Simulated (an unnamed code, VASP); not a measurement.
CdPd in VASP and in the unnamed code

```xyz
2
Lattice="3.0276 0.0000 0.0000 0.0000 3.0276 0.0000 0.0000 0.0000 3.6310" Properties=species:S:1:pos:R:3 pbc="T T T"
Cd   -0.0908   -0.0908   -0.1089
Pd    1.6046    1.6046    1.9244
```

Change from the starting cell: shortest bond scaled by 0.88, LAPW.

Alike in both runs: task single point; functional PBEsol; k mesh 10 × 10 × 8; occupations fermi-dirac, width 0.05 eV; no spin polarisation.

```csv
,VASP,unnamed code
version,VASP 6.6.1,unnamed code
potentials or method,"VASP PAW PBE potentials, release 64 (Cd, Pd), cutoff 520 eV","all-electron LAPW, scalar-relativistic"
```

```tsv
	VASP	unnamed code	unnamed code less VASP
pressure (GPa)	6.6	5.6	-1.09
traceless stress, the component that is largest in VASP (GPa)	5.41	5.23	-0.180
rms of the force components (eV/Å)	1.463	1.410	-0.0522
```

VASP's potentials were made for PBE, not for PBEsol. Atom by atom the forces differ by 0.052 eV/Å (rms over components). The unnamed code ran all-electron here, and VASP with PAW potentials.

Cost of the runs:

|  | VASP | unnamed code |
| --- | --- | --- |
| wall time | not given | 216 s |
| run on | 1 core | 1 thread |
| processor | AMD EPYC 9R45 (Zen 5) | Arm Neoverse V1 |
| launch command | `mpirun -np 1 vasp_std > vasp.out` | `dft run input.yaml --threads 1 --pin off --max-ram 2048MiB --backend cpu --events-out ev --progress --plain --runs-dir out` |

Each run was timed once on a shared host, so it is rough. A time includes anything else that the run computed. The unnamed code was a development build.
